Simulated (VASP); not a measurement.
Here is a VASP 6.6.1 calculation.

INCAR

```
PREC = Accurate ; ENCUT = 520
EDIFF = 1E-6 ; ISMEAR = 0
SIGMA = 0.01 ; LREAL = F
LASPH = T ; NELM = 100
ALGO = Normal ; ISIF = 2
LWAVE = F ; LCHARG = T
GGA = PS ; LELF = T
LVHAR = T ; NBANDS = 60
```

KPOINTS

```
Automatic mesh
0
Gamma
  4 6 6
```

File POSCAR:

```
ZrO2
1.0
    5.2834025400      0.0000000000      0.0000000000
    0.0000000000      5.0746664800      0.0000000000
    0.0000000000      0.0000000000      5.1011080300
Zr O
4 8
Direct
    0.0302740600      0.7500000000      0.7853336633
    0.5302740600      0.2500000000      0.7853336633
    0.9697259400      0.2500000000      0.2853336633
    0.4697259400      0.7500000000      0.2853336633
    0.1824230200      0.5153292300      0.4826958933
    0.3175769800      0.9846707700      0.5879714333
    0.8175769800      0.0153292300      0.5879714333
    0.6824230200      0.4846707700      0.4826958933
    0.1824230200      0.9846707700      0.0879714333
    0.8175769800      0.4846707700     -0.0173041067
    0.6824230200      0.0153292300      0.0879714333
    0.3175769800      0.5153292300     -0.0173041067
```

Potentials or basis: VASP PAW PBE potentials, release 64 (Zr_sv, O).

Command:

```console
$ cat potpaw_PBE.64/Zr_sv/POTCAR potpaw_PBE.64/O/POTCAR > POTCAR
$ mpirun -np 1 vasp_std > vasp.out
```

Problem. What does it give for the band gap on the k mesh?

Solution. 4.20 eV, indirect (least direct gap 4.27 eV).

Problem. Predict the largest force.

Solution. 0.652 eV/Å.

Problem. Estimate the pressure.

Solution. 5.2 GPa.

Forces in eV/Å, atoms in the order of the input:
```
Zr   0.126  0.000  0.000
Zr   0.126  0.000  0.000
Zr  -0.126  0.000  0.000
Zr  -0.126  0.000  0.000
O   -0.124  0.118  0.629
O    0.124 -0.118 -0.629
O    0.124  0.118 -0.629
O   -0.124 -0.118  0.629
O   -0.124 -0.118 -0.629
O    0.124 -0.118  0.629
O   -0.124  0.118 -0.629
O    0.124  0.118  0.629
```

Caveat: the PAW data sets were made with another functional, which shifts forces and pressure a little. A k mesh can miss the band edges.

Run time: the PBEsol single point behind this (12 atoms in its input) took 3.4 min of wall time on one MPI rank of Intel Xeon 6975P-C (Granite Rapids). The host was shared with other jobs.
